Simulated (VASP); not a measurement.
# BeS (F-43m) in VASP: G0W0 quasiparticle levels with PBE

Aim: the G0W0 quasiparticle levels of BeS with PBE.

All numbers are computed with VASP 6.6.1; they aren't measurements. Logs are shortened: lines on timing, memory, paths and dates and some standing lists are left out, and cuts for length are marked.

### Step 1. The cell of the first run

The structure is cubic, space group F-43m (No. 216). The conventional cell has a = 4.876 Å, b = 4.876 Å, c = 4.876 Å, α = 90.00°, β = 90.00°, γ = 90.00°. Be (site symmetry -43m) has 4 S at 2.11 Å within 2.8 Å. Within 2.8 Å of S (site symmetry -43m) lie 4 Be at 2.11 Å.

### Step 2. G0W0 quasiparticle levels, PBE

POSCAR reads:

```
BeS
1.0
    0.0000000000      2.4378857750      2.4378857750
    2.4378857750      0.0000000000      2.4378857750
    2.4378857750      2.4378857750      0.0000000000
Be S
1 1
Direct
    0.0000000000      0.0000000000      0.0000000000
    0.2500000000      0.2500000000      0.2500000000
```

INCAR.step1 reads:

```
  PREC = Accurate
  ENCUT = 500
  EDIFF = 1E-8
  ISMEAR = 0
  SIGMA = 0.01
  LREAL = F
  LASPH = T
  NELM = 80
  ALGO = Normal
  LWAVE = T
  LCHARG = F
  GGA = PE
```

INCAR.step2 reads:

```
  PREC = Accurate
  ENCUT = 500
  EDIFF = 1E-8
  ISMEAR = 0
  SIGMA = 0.01
  LREAL = F
  LASPH = T
  NELM = 1
  ALGO = Exact
  LWAVE = T
  LCHARG = F
  GGA = PE
  NBANDS = 124
  LOPTICS = T
  ISTART = 1
```

INCAR.step3 reads:

```
  PREC = Accurate
  ENCUT = 500
  EDIFF = 1E-8
  ISMEAR = 0
  SIGMA = 0.01
  LREAL = F
  LASPH = T
  ALGO = EVGW0
  LWAVE = F
  LCHARG = F
  GGA = PE
  NELMGW = 1
  NBANDS = 124
  ENCUTGW = 150.0
  NOMEGA = 96
  PRECFOCK = Fast
  ISTART = 1
  NBANDSGW = 12
  OMEGAMAX = 20
```

KPOINTS reads:

```
Automatic mesh
0
Gamma
  6 6 6
```

Potentials or basis: VASP PAW PBE potentials, release 64 (Be_GW, S_GW).

Command:

```console
$ cat potpaw_PBE.64/Be_GW/POTCAR potpaw_PBE.64/S_GW/POTCAR > POTCAR
$ cp INCAR.step1 INCAR
$ mpirun -np 1 vasp_std > vasp.out
$ cp INCAR.step2 INCAR
$ mpirun -np 1 vasp_std > vasp.out
$ cp INCAR.step3 INCAR
$ mpirun -np 1 vasp_std > vasp.out
```

OUTCAR:

```text
PREC = Accurate
   ENCUT = 500
   EDIFF = 1E-8
   ISMEAR = 0
   LREAL = F
   LASPH = T
   GGA = PE
   NELMGW = 1
   ENCUTGW = 150.0
   PRECFOCK = Fast
   ISTART = 1

 ion  position               nearest neighbor table
   1  0.000  0.000  0.000-   2 2.11   2 2.11   2 2.11   2 2.11
   2  0.250  0.250  0.250-   1 2.11   1 2.11   1 2.11   1 2.11

  LATTYP: Found a face centered cubic cell.
 ALAT       =     4.8757715500

  Lattice vectors:

 A1 = (   0.0000000000,   2.4378857750,   2.4378857750)
 A2 = (   2.4378857750,   0.0000000000,   2.4378857750)
 A3 = (   2.4378857750,   2.4378857750,   0.0000000000)

Analysis of symmetry for initial positions (statically):
=====================================================================
 Subroutine PRICEL returns:
 Original cell was already a primitive cell.

 Routine SETGRP: Setting up the symmetry group for a
 face centered cubic supercell.

 Subroutine GETGRP returns: Found 24 space group operations
 (whereof 24 operations were pure point group operations)
 out of a pool of 48 trial point group operations.

The static configuration has the point symmetry T_d .

Analysis of symmetry for dynamics (positions and initial velocities):
=====================================================================
 Subroutine PRICEL returns:
 Original cell was already a primitive cell.

 Routine SETGRP: Setting up the symmetry group for a
 face centered cubic supercell.

 Subroutine GETGRP returns: Found 24 space group operations
 (whereof 24 operations were pure point group operations)
 out of a pool of 48 trial point group operations.

The dynamic configuration has the point symmetry T_d .

 Subroutine INISYM returns: Found 24 space group operations
 (whereof 24 operations are pure point group operations),
 and found     1 'primitive' translations

----------------------------------------------------------------------------------------

                                     Primitive cell

  volume of cell :      28.9781

  direct lattice vectors                    reciprocal lattice vectors
     0.000000000  2.437885775  2.437885775    -0.205095745  0.205095745  0.205095745
     2.437885775  0.000000000  2.437885775     0.205095745 -0.205095745  0.205095745
     2.437885775  2.437885775  0.000000000     0.205095745  0.205095745 -0.205095745

  length of vectors
     3.447691127  3.447691127  3.447691127     0.355236251  0.355236251  0.355236251

  position of ions in fractional coordinates (direct lattice)
     0.000000000  0.000000000  0.000000000
     0.250000000  0.250000000  0.250000000

  ion indices of the primitive-cell ions
   primitive index   ion index
                 1           1
                 2           2

----------------------------------------------------------------------------------------

 KPOINTS: Automatic mesh

Automatic generation of k-mesh.
 Grid dimensions read from file:
 generate k-points for:    6    6    6

 Generating k-lattice:

  Cartesian coordinates                     Fractional coordinates (reciprocal lattice)
    -0.034182624  0.034182624  0.034182624     0.166666667  0.000000000  0.000000000
     0.034182624 -0.034182624  0.034182624     0.000000000  0.166666667  0.000000000
     0.034182624  0.034182624 -0.034182624     0.000000000  0.000000000  0.166666667

  Length of vectors
     0.059206042  0.059206042  0.059206042

  Shift w.r.t. Gamma in fractional coordinates (k-lattice)
     0.000000000  0.000000000  0.000000000

 Subroutine IBZKPT returns following result:
 ===========================================

 Found     16 irreducible k-points:

 Following reciprocal coordinates:
            Coordinates               Weight
  0.000000  0.000000  0.000000      1.000000
  0.166667  0.000000  0.000000      8.000000
  0.333333  0.000000  0.000000      8.000000
  0.500000  0.000000  0.000000      4.000000
  0.166667  0.166667  0.000000      6.000000
  0.333333  0.166667  0.000000     24.000000
[... 8 lines left out ...]
 -0.333333  0.333333  0.166667     24.000000
 -0.333333  0.500000  0.166667     12.000000
   k-points           NKPTS =     16   k-points in BZ     NKDIM =    216   number of bands    NBANDS=    124
   number of dos      NEDOS =    301   number of ions     NIONS =      2
   total plane-waves  NPLWV =  21952
   dimension x,y,z NGX =    28 NGY =   28 NGZ =   28
   dimension x,y,z NGXF=    56 NGYF=   56 NGZF=   56
   ions per type =               1   1
   NGX,Y,Z   is equivalent  to a cutoff of  13.50, 13.50, 13.50 a.u.
   NGXF,Y,Z  is equivalent  to a cutoff of  27.00, 27.00, 27.00 a.u.
 SYSTEM =  unknown system
   PREC   = accura    normal or accurate (medium, high low for compatibility)
   ISTART =      1    job   : 0-new  1-cont  2-samecut
   ICHARG =      0    charge: 1-file 2-atom 10-const
   ISPIN  =      1    spin polarized calculation?
   LNONCOLLINEAR =      F non collinear calculations
   LSORBIT =      F    spin-orbit coupling
   LASPH  =      T    aspherical Exc in radial PAW
   ENCUT  =  500.0 eV  36.75 Ry    6.06 a.u.   6.29  6.29  6.29*2*pi/ulx,y,z
   NELM   =     60;   NELMIN=  2; NELMDL=  0     # of ELM steps
   EDIFF  = 0.1E-07   stopping-criterion for ELM
   LREAL  =      F    real-space projection
   EDIFFG = 0.1E-06   stopping-criterion for IOM
   NSW    =      0    number of steps for IOM
   IBRION =     -1    ionic relax: 0-MD 1-quasi-New 2-CG
   NFREE  =      0    steps in history (QN), initial steepest desc. (CG)
   ISIF   =      0    stress and relaxation
   ISYM   =      3    0-nonsym 1-usesym 2-fastsym
   POTIM  = 0.5000    time-step for ionic-motion
   TEBEG  =    0.0;   TEEND  =   0.0 temperature during run
   PSTRESS=    0.0 pullay stress
   NELECT =       8.0000    total number of electrons
   NUPDOWN=      -1.0000    fix difference up-down
   EMIN   =  10.00;   EMAX   =-10.00  energy-range for DOS
   EFERMI =   0.00;   METHOD = LEGACY
   ISMEAR =     0;   SIGMA  =   0.01  broadening in eV -4-tet -1-fermi 0-gaus
   EFERMI_NEDOS =   21; number of points for ismear=-14 and -15
   IALGO  =     38    algorithm
   IMIX   =      4    mixing-type and parameters
     AMIX     =   0.40;   BMIX     =  1.00
     AMIX_MAG =   1.60;   BMIX_MAG =  1.00
  volume/ion in A,a.u.               =      14.49        97.78
  Fermi-wavevector in a.u.,A,eV,Ry     =   1.065978  2.014406 15.460417  1.136309
  Thomas-Fermi vector in A             =   2.201547
   LORBIT       =      0    0 simple, 1 ext, 2 COOP (PROOUT), +10 PAW based schemes
   GGA     = PE    functional components
   LHFCALC =     T    Hartree Fock is set to
   PRECFOCK=fast      Normal, Fast or Accurate (Low or Medium for compatibility)
   ENCUT4O =  -1.0   cutoff for four orbital integrals eV
   NKREDX  =     1    reduce k-point grid by
   NKREDY  =     1    reduce k-point grid by
   NKREDZ  =     1    reduce k-point grid by
   AEXX    =    1.0000 exact exchange contribution
   HFSCREEN=    0.0000 screening length (either q_TF or 0.3 A-1)
   HFSCREENC=   0.0000 screening length for correlation (either q_TF or 0.3 A-1)
   ENCUTFOCK=  -1.0 apply spherical cutoff to Coloumb kernel
   IVDW    =     0    specifies the selected vdW correction
   LEPSILON=     F    determine dielectric tensor
   LRPA    =     F    only Hartree local field effects (RPA)
   LRPAFORCE           =     F    calculate RPA forces
   ENCUTGW             = 150.0    cutoff for response function in eV
   ENCUTGWSOFT         = 120.0    soft cutoff for Coulomb kernel in GW response function in eV
   ENCUTLF             =  -1.0    cutoff for local field effects
   NELMGW              =     1    number of iterations in solving QP/BSE equation
   NELMHF              =     1    number of iterations in the inner HF iteration
   NKREDLFX            =     1    NKREDLFY  =   1   NKREDLFZ  =   1
 non-spin polarized calculation
 Gauss-broadening in eV      SIGMA  =   0.01
  energy-cutoff  :      500.00
  volume of cell :       28.98
 maximum number of plane-waves:       754
 NGX is ok and might be reduce to    28
   NGX = 13   NGY = 13   NGZ = 13
 maximum number of plane-waves:       129

 QP shifts <psi_nk| G(iteration)W_0 |psi_nk>: iteration 1
 for sc-GW calculations column KS-energies equals QP-energies in previous step
 and V_xc(KS)=  KS-energies - (<T + V_ion + V_H > + <T+V_H+V_ion>^1  + <V_x>^1)

 k-point   1 :       0.0000    0.0000    0.0000
  band No.  KS-energies  QP-energies   sigma(KS)   V_xc(KS)     V^pw_x(r,r')   Z            occupation Imag(sigma)

      1      -9.9571     -10.8993     -14.1013     -12.7973     -21.3142       0.7225       2.0000       1.4406
      2       3.6345       2.6514     -14.9387     -13.6915     -16.4384       0.7883       2.0000       0.0270
      3       3.6345       2.6514     -14.9387     -13.6915     -16.4384       0.7883       2.0000       0.0270
      4       3.6345       2.6514     -14.9387     -13.6915     -16.4384       0.7883       2.0000       0.0270
      5       9.2888      10.0166      -9.5957     -10.5062      -5.2725       0.7993       0.0000      -0.0564
      6       9.2888      10.0166      -9.5957     -10.5062      -5.2725       0.7993       0.0000      -0.0564
      7       9.2888      10.0166      -9.5957     -10.5062      -5.2725       0.7993       0.0000      -0.0564
      8       9.3830       9.8424      -9.8359     -10.4112      -5.3578       0.7986       0.0000      -0.0597
      9      16.2506      17.0280     -10.4067     -11.4206      -4.9522       0.7667       0.0000      -0.1673
     10      16.2506      17.0280     -10.4067     -11.4206      -4.9522       0.7667       0.0000      -0.1673
     11      18.3981      18.3859      -8.5378      -8.5216      -2.3330       0.7510       0.0000      -0.3950
     12      20.0986      20.2139      -8.5233      -8.6716      -2.2574       0.7770       0.0000      -0.5230

 k-point   2 :       0.1667    0.0000    0.0000
  band No.  KS-energies  QP-energies   sigma(KS)   V_xc(KS)     V^pw_x(r,r')   Z            occupation Imag(sigma)

      1      -9.6533     -10.5720     -14.1759     -12.9071     -21.3035       0.7240       2.0000       1.3765
      2       1.7730       0.6794     -14.0797     -12.6685     -16.0367       0.7749       2.0000       0.0369
      3       3.3160       2.3174     -14.7493     -13.4810     -16.3162       0.7874       2.0000       0.0277
      4       3.3160       2.3174     -14.7493     -13.4810     -16.3162       0.7874       2.0000       0.0277
      5       9.1693       9.7529      -9.6506     -10.3792      -5.3360       0.8010       0.0000      -0.0565
      6       9.8416      10.5815      -9.7510     -10.6832      -5.2865       0.7938       0.0000      -0.0602
      7       9.8416      10.5815      -9.7510     -10.6832      -5.2865       0.7938       0.0000      -0.0602
      8      11.3750      11.9999     -10.5140     -11.3146      -5.6829       0.7805       0.0000      -0.0734
      9      15.3916      16.0435      -9.8681     -10.7131      -4.5763       0.7714       0.0000      -0.1460
     10      15.3916      16.0435      -9.8681     -10.7131      -4.5763       0.7714       0.0000      -0.1460
     11      18.1305      18.1858      -8.1682      -8.2407      -2.1475       0.7623       0.0000      -0.3713
     12      20.3453      20.4413      -8.7018      -8.8246      -2.3487       0.7815       0.0000      -0.6325
[... 196 lines left out ...]
      1      -7.9730      -8.7251     -14.8598     -13.8159     -21.5294       0.7204       2.0000       1.0249
      2      -1.1471      -2.4107     -13.2225     -11.5193     -16.2436       0.7419       2.0000       0.0780
      3       0.2521      -0.9526     -13.6650     -12.0807     -16.1768       0.7604       2.0000       0.0544
      4       1.2991       0.1829     -13.7763     -12.3312     -15.8665       0.7724       2.0000       0.0402
      5       9.7989      10.2832      -9.6079     -10.2127      -5.3116       0.8008       0.0000      -0.0599
      6      10.6107      11.2363      -9.6507     -10.4404      -4.9964       0.7922       0.0000      -0.0671
      7      12.9711      13.7182     -10.6630     -11.6433      -5.3583       0.7620       0.0000      -0.0985
      8      13.8146      14.4337      -9.5595     -10.3693      -4.1689       0.7646       0.0000      -0.1131
      9      14.7332      15.4212     -10.2765     -11.1880      -4.7034       0.7547       0.0000      -0.1411
     10      18.8215      19.5868     -10.8021     -11.8281      -4.2656       0.7459       0.0000      -0.4237
     11      19.7678      20.3069     -10.3167     -11.0284      -3.7776       0.7575       0.0000      -0.5250
     12      22.0733      22.4000      -8.9700      -9.3924      -2.5605       0.7734       0.0000      -0.6738

 k-point  16 :      -0.3333    0.5000    0.1667
  band No.  KS-energies  QP-energies   sigma(KS)   V_xc(KS)     V^pw_x(r,r')   Z            occupation Imag(sigma)

      1      -7.8236      -8.5643     -14.9250     -13.9049     -21.5539       0.7261       2.0000       0.9948
      2      -0.8945      -2.1794     -13.5247     -11.7960     -16.5339       0.7433       2.0000       0.0744
      3       0.2822      -0.9130     -13.6253     -12.0550     -16.0982       0.7611       2.0000       0.0531
      4       0.5112      -0.6360     -13.3599     -11.8637     -15.6526       0.7668       2.0000       0.0482
      5       8.7765       9.1985      -9.4412      -9.9647      -5.3033       0.8062       0.0000      -0.0559
      6      10.2685      10.8524      -9.6586     -10.3910      -5.1998       0.7973       0.0000      -0.0623
      7      13.5574      14.2183      -9.8793     -10.7490      -4.3917       0.7599       0.0000      -0.1153
      8      13.9814      14.7464     -10.4719     -11.4852      -4.9499       0.7550       0.0000      -0.1158
      9      17.8266      18.6532     -10.7414     -11.8461      -4.4898       0.7482       0.0000      -0.3200
     10      17.9440      18.4900     -10.7369     -11.4782      -4.2211       0.7367       0.0000      -0.3763
     11      20.2786      21.0887     -10.6733     -11.7465      -4.0109       0.7548       0.0000      -0.5215
     12      21.7851      22.2194     -10.2780     -10.8297      -3.6606       0.7871       0.0000      -0.7784
```

It took 6.5 min on 1 thread of Intel Xeon 8259CL, shared host; peak memory 0.61 GiB.

Results:

```
Quasiparticle gap                                   : 4.46 eV
Least direct quasiparticle gap                      : 7.21 eV
Band gap of the starting levels on the mesh         : 3.14 eV
Least direct gap of the starting levels on the mesh : 5.65 eV
```

Caveat: the k points lie up to 0.37 Å⁻¹ apart; bands, screening cutoff and mesh are small and nothing is extrapolated, so the quasiparticle values aren't converged.
